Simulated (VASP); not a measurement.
# Te2Mo in VASP: further runs

Runs on Te2Mo. Level: LDA. Tasks: single point.

All numbers are computed with VASP 6.6.1; they aren't measurements. Logs are shortened: lines on timing, memory, paths and dates and some standing lists are left out, and cuts for length are marked.

### 1 The cell of the first run

The cell holds a slab with vacuum, 3 atoms: a = 3.467 Å, b = 3.467 Å, c = 17.083 Å, α = 90.00°, β = 90.00°, γ = 120.00°.

### 2 Single point, LDA

INCAR

```
SYSTEM = Te2Mo
ALGO     = Normal         ! electronic algorithm
EDIFF    = 1E-6           ! SCF threshold, eV
ENCUT    = 500            ! plane-wave cutoff, eV
GGA_COMPAT= .FALSE.      
ISIF     = 2              ! what is computed and relaxed
ISMEAR   = 0              ! smearing method
LASPH    = .TRUE.         ! aspherical terms in the spheres
LCHARG   = .FALSE.        ! write CHGCAR
LREAL    = .FALSE.        ! projectors in reciprocal space
LWAVE    = .FALSE.        ! write WAVECAR
NBANDS   = 20             ! bands
NELM     = 120            ! most SCF steps
PREC     = Accurate       ! precision mode
SIGMA    = 0.05           ! smearing width, eV
```

KPOINTS

```
k-points
0
G
  9 9 2
  0 0 0
```

POSCAR

```
Te2Mo
1.0
    3.4666382429      0.0000000000      0.0000000000
   -1.7333191214      3.0021967841      0.0000000000
    0.0000000000      0.0000000000     17.0829000000
Te Mo
2 1
Direct
    0.3333333333      0.6666666667      0.8975436080
    0.3333333333      0.6666666667      0.1024563920
    0.0000000000      0.0000000000      0.0000000000
```

Potentials or basis: VASP PAW LDA potentials, release 64 (Te, Mo_sv).

The run is started by

```sh
cat potpaw_LDA.64/Te/POTCAR potpaw_LDA.64/Mo_sv/POTCAR > POTCAR
mpirun -np 1 vasp_std > vasp.out
```

OUTCAR:

```text
SYSTEM = Te2Mo
   EDIFF = 1E-6
   ENCUT = 500
   ISIF = 2
   ISMEAR = 0
   LASPH = .TRUE.
   LREAL = .FALSE.
   NELM = 120
   PREC = Accurate

 ion  position               nearest neighbor table
   1  0.333  0.667  0.898-   3 2.66   3 2.66   3 2.66   2 3.50
   2  0.333  0.667  0.102-   3 2.66   3 2.66   3 2.66   1 3.50
   3  0.000  0.000  0.000-   1 2.66   2 2.66   1 2.66   2 2.66   1 2.66   2 2.66

  LATTYP: Found a hexagonal cell.
 ALAT       =     3.4666382429
 C/A-ratio  =     4.9278000192

  Lattice vectors:

 A1 = (   3.4666382429,   0.0000000000,   0.0000000000)
 A2 = (  -1.7333191214,   3.0021967841,   0.0000000000)
 A3 = (   0.0000000000,   0.0000000000,  17.0829000000)

Analysis of symmetry for initial positions (statically):
=====================================================================
 Subroutine PRICEL returns:
 Original cell was already a primitive cell.

 Routine SETGRP: Setting up the symmetry group for a
 hexagonal supercell.

 Subroutine GETGRP returns: Found 12 space group operations
 (whereof 12 operations were pure point group operations)
 out of a pool of 24 trial point group operations.

The static configuration has the point symmetry D_3h.

Analysis of symmetry for dynamics (positions and initial velocities):
=====================================================================
 Subroutine PRICEL returns:
 Original cell was already a primitive cell.

 Routine SETGRP: Setting up the symmetry group for a
 hexagonal supercell.

 Subroutine GETGRP returns: Found 12 space group operations
 (whereof 12 operations were pure point group operations)
 out of a pool of 24 trial point group operations.

The dynamic configuration has the point symmetry D_3h.

 Subroutine INISYM returns: Found 12 space group operations
 (whereof 12 operations are pure point group operations),
 and found     1 'primitive' translations

----------------------------------------------------------------------------------------

                                     Primitive cell

  volume of cell :     177.7908

  direct lattice vectors                    reciprocal lattice vectors
     3.466638243  0.000000000  0.000000000     0.288463904  0.166544712  0.000000000
    -1.733319121  3.002196784  0.000000000     0.000000000  0.333089425  0.000000000
     0.000000000  0.000000000 17.082900000     0.000000000  0.000000000  0.058538070

  length of vectors
     3.466638243  3.466638243 17.082900000     0.333089425  0.333089425  0.058538070

  position of ions in fractional coordinates (direct lattice)
     0.333333333  0.666666667  0.897543608
     0.333333333  0.666666667  0.102456392
     0.000000000  0.000000000  0.000000000

  ion indices of the primitive-cell ions
   primitive index   ion index
                 1           1
                 2           2
                 3           3

----------------------------------------------------------------------------------------

 KPOINTS: k-points

Automatic generation of k-mesh.
 Grid dimensions read from file:
 generate k-points for:    9    9    2

 Generating k-lattice:

  Cartesian coordinates                     Fractional coordinates (reciprocal lattice)
     0.032051545  0.018504968  0.000000000     0.111111111  0.000000000  0.000000000
     0.000000000  0.037009936  0.000000000     0.000000000  0.111111111  0.000000000
     0.000000000  0.000000000  0.029269035     0.000000000  0.000000000  0.500000000

  Length of vectors
     0.037009936  0.037009936  0.029269035

  Shift w.r.t. Gamma in fractional coordinates (k-lattice)
     0.000000000  0.000000000  0.000000000

 Subroutine IBZKPT returns following result:
 ===========================================

 Found     24 irreducible k-points:

 Following reciprocal coordinates:
            Coordinates               Weight
  0.000000  0.000000  0.000000      1.000000
  0.111111 -0.000000  0.000000      6.000000
  0.222222 -0.000000  0.000000      6.000000
  0.333333  0.000000  0.000000      6.000000
  0.444444 -0.000000  0.000000      6.000000
  0.111111  0.111111  0.000000      6.000000
[... 16 lines left out ...]
  0.333333  0.222222  0.500000     12.000000
  0.333333  0.333333  0.500000      2.000000
   k-points           NKPTS =     24   k-points in BZ     NKDIM =     24   number of bands    NBANDS=     20
   number of dos      NEDOS =    301   number of ions     NIONS =      3
   total plane-waves  NPLWV =  98784
   dimension x,y,z NGX =    28 NGY =   28 NGZ =  126
   dimension x,y,z NGXF=    56 NGYF=   56 NGZF=  252
   ions per type =               2   1
   NGX,Y,Z   is equivalent  to a cutoff of  13.43, 13.43, 12.26 a.u.
   NGXF,Y,Z  is equivalent  to a cutoff of  26.86, 26.86, 24.52 a.u.
 SYSTEM =  Te2Mo
   PREC   = accura    normal or accurate (medium, high low for compatibility)
   ISTART =      0    job   : 0-new  1-cont  2-samecut
   ICHARG =      2    charge: 1-file 2-atom 10-const
   ISPIN  =      1    spin polarized calculation?
   LNONCOLLINEAR =      F non collinear calculations
   LSORBIT =      F    spin-orbit coupling
   LASPH  =      T    aspherical Exc in radial PAW
   ENCUT  =  500.0 eV  36.75 Ry    6.06 a.u.   6.32  6.32 31.15*2*pi/ulx,y,z
   NELM   =    120;   NELMIN=  2; NELMDL= -5     # of ELM steps
   EDIFF  = 0.1E-05   stopping-criterion for ELM
   LREAL  =      F    real-space projection
   EDIFFG = 0.1E-04   stopping-criterion for IOM
   NSW    =      0    number of steps for IOM
   IBRION =     -1    ionic relax: 0-MD 1-quasi-New 2-CG
   NFREE  =      0    steps in history (QN), initial steepest desc. (CG)
   ISIF   =      2    stress and relaxation
   ISYM   =      2    0-nonsym 1-usesym 2-fastsym
   POTIM  = 0.5000    time-step for ionic-motion
   TEBEG  =    0.0;   TEEND  =   0.0 temperature during run
   PSTRESS=    0.0 pullay stress
   NELECT =      26.0000    total number of electrons
   NUPDOWN=      -1.0000    fix difference up-down
   EMIN   =  10.00;   EMAX   =-10.00  energy-range for DOS
   EFERMI =   0.00;   METHOD = LEGACY
   ISMEAR =     0;   SIGMA  =   0.05  broadening in eV -4-tet -1-fermi 0-gaus
   EFERMI_NEDOS =   21; number of points for ismear=-14 and -15
   IALGO  =     38    algorithm
   IMIX   =      4    mixing-type and parameters
     AMIX     =   0.40;   BMIX     =  1.00
     AMIX_MAG =   1.60;   BMIX_MAG =  1.00
  volume/ion in A,a.u.               =      59.26       399.93
  Fermi-wavevector in a.u.,A,eV,Ry     =   0.862507  1.629903 10.121634  0.743919
  Thomas-Fermi vector in A             =   1.980320
   LORBIT       =      0    0 simple, 1 ext, 2 COOP (PROOUT), +10 PAW based schemes
   GGA     = CA    functional components
   LHFCALC =     F    Hartree Fock is set to
   AEXX    =    0.0000 exact exchange contribution
   IVDW    =     0    specifies the selected vdW correction
   LEPSILON=     F    determine dielectric tensor
   LRPA    =     F    only Hartree local field effects (RPA)
 non-spin polarized calculation
 Gauss-broadening in eV      SIGMA  =   0.05
  energy-cutoff  :      500.00
  volume of cell :      177.79
 maximum number of plane-waves:      4539
 NGX is ok and might be reduce to    28

 number of electron      26.0000001 magnetization

 Free energy of the ion-electron system (eV)
  ---------------------------------------------------
  ext. energy  EPLUGINS =         0.00000000
  ---------------------------------------------------
  free energy    TOTEN  =       -20.43615070 eV

  energy without entropy =      -20.43615070  energy(sigma->0) =      -20.43615070

 E-fermi :   0.5192     XC(G=0):  -5.0357

 val. band max:        0.2286133350   @ k =   0.3333   0.3333   0.0000
 cond. band min:       1.4132654541   @ k =   0.3333   0.3333   0.5000
 fundamental gap:      1.1846521191
 Fermi energy:         0.5191758697

 k-point     1 :       0.0000    0.0000    0.0000
  band No.  band energies     occupation
      1     -59.9264      2.00000
      2     -34.3328      2.00000
      3     -34.1669      2.00000
      4     -34.1669      2.00000
      5     -12.6997      2.00000
      6     -11.5740      2.00000
[... 12 lines left out ...]
     19       5.1633      0.00000
     20       6.1453      0.00000

 k-point     2 :       0.1111   -0.0000    0.0000
  band No.  band energies     occupation
      1     -59.9248      2.00000
      2     -34.3282      2.00000
      3     -34.1864      2.00000
      4     -34.1713      2.00000
      5     -12.5149      2.00000
      6     -11.4526      2.00000
[... 12 lines left out ...]
     19       5.3785      0.00000
     20       6.4045      0.00000

 k-point     3 :       0.2222   -0.0000    0.0000
  band No.  band energies     occupation
      1     -59.9209      2.00000
      2     -34.3166      2.00000
      3     -34.2354      2.00000
      4     -34.1825      2.00000
      5     -11.9928      2.00000
      6     -11.1104      2.00000
[... 12 lines left out ...]
     19       5.9737      0.00000
     20       6.8775      0.00000

 k-point     4 :       0.3333    0.0000    0.0000
  band No.  band energies     occupation
      1     -59.9165      2.00000
      2     -34.3034      2.00000
      3     -34.2906      2.00000
      4     -34.1952      2.00000
      5     -11.2530      2.00000
      6     -10.6352      2.00000
[... 12 lines left out ...]
     19       6.4000      0.00000
     20       6.4890      0.00000

 k-point     5 :       0.4444   -0.0000    0.0000
  band No.  band energies     occupation
      1     -59.9136      2.00000
      2     -34.3262      2.00000
      3     -34.2948      2.00000
      4     -34.2035      2.00000
      5     -10.6098      2.00000
      6     -10.2437      2.00000
[... 12 lines left out ...]
     19       6.3374      0.00000
     20       6.9668      0.00000
[... 353 lines left out ...]
      6     -10.1293      2.00000
[... 12 lines left out ...]
     19       7.1973      0.00000
     20       7.7429      0.00000

 k-point    22 :       0.2222    0.2222    0.5000
  band No.  band energies     occupation
      1     -59.9146      2.00000
      2     -34.2976      2.00000
      3     -34.2940      2.00000
      4     -34.2217      2.00000
      5     -10.8787      2.00000
      6     -10.3893      2.00000
[... 12 lines left out ...]
     19       7.0289      0.00000
     20       7.0939      0.00000

 k-point    23 :       0.3333    0.2222    0.5000
  band No.  band energies     occupation
      1     -59.9123      2.00000
      2     -34.3072      2.00000
      3     -34.2910      2.00000
      4     -34.2424      2.00000
      5     -10.3530      2.00000
      6     -10.0580      2.00000
[... 12 lines left out ...]
     19       6.7996      0.00000
     20       7.4374      0.00000

 k-point    24 :       0.3333    0.3333    0.5000
  band No.  band energies     occupation
      1     -59.9115      2.00000
      2     -34.2929      2.00000
      3     -34.2887      2.00000
      4     -34.2685      2.00000
      5     -10.1647      2.00000
      6      -9.9311      2.00000
[... 12 lines left out ...]
     19       5.5890      0.00000
     20       7.7223      0.00000

------------------------ aborting loop because EDIFF is reached ----------------------------------------

  FORCE on cell =-STRESS in cart. coord.  units (eV):
  Direction    XX          YY          ZZ          XY          YZ          ZX
  --------------------------------------------------------------------------------------
  -------------------------------------------------------------------------------------
  Total        1.0619620      1.0619620      2.6329875      0.0000000      0.0000000      0.0000000
  in kB        9.5699636      9.5699636     23.7273975      0.0000000      0.0000000      0.0000000
  external PRESSURE =      14.2891082 kB  Pullay stress =       0.0000000 kB

 VOLUME and BASIS-vectors are now :
 -----------------------------------------------------------------------------
  energy-cutoff  :      500.00
  volume of cell :      177.79
      direct lattice vectors                 reciprocal lattice vectors
     3.466638243  0.000000000  0.000000000     0.288463904  0.166544712  0.000000000
    -1.733319121  3.002196784  0.000000000     0.000000000  0.333089425  0.000000000
     0.000000000  0.000000000 17.082900000     0.000000000  0.000000000  0.058538070

 POSITION                                       TOTAL-FORCE (eV/Angst)
 -----------------------------------------------------------------------------------
     -0.00000      2.00146     15.33265        -0.000000     -0.000000     -0.755595
     -0.00000      2.00146      1.75025         0.000000      0.000000      0.755595
      0.00000      0.00000      0.00000         0.000000     -0.000000      0.000000
 -----------------------------------------------------------------------------------
    total drift:                                0.000000     -0.000000     -0.000000

  FREE ENERGIE OF THE ION-ELECTRON SYSTEM (eV)
  ---------------------------------------------------
  free  energy   TOTEN  =       -20.4361507047 eV

  energy  without entropy=      -20.4361507047  energy(sigma->0) =      -20.43615070
```

It took 3.9 min on 1 thread of Intel Xeon 8481C, shared host; peak memory 0.28 GiB.

What came out:

```yaml
Free_energy: -20.4362 eV
Largest_force: 0.756 eV/Å
Band_gap_on_the_k_mesh: 1.18 eV
```

Forces on the atoms (eV/Å):
```
Te   0.000  0.000 -0.756
Te   0.000  0.000  0.756
Mo   0.000  0.000  0.000
```

Levels at points of the mesh, in eV from the valence-band top:
```
           k point  band 9  band 10  band 11  band 12  band 13  band 14  band 15  band 16  band 17  band 18
(0.00, 0.00, 0.00)   -1.80    -1.68    -0.90    -0.90    -0.45     3.45     3.45     3.84     3.84     4.46
(0.00, 0.00, 0.50)   -1.80    -1.68    -0.90    -0.90    -0.45     3.45     3.45     3.84     3.84     4.59
```

Caveat: there is no dipole correction, which matters where the two faces differ; spin-orbit coupling is left out, which moves the levels of the heavy elements.

(Continued in part 2 of 2.)
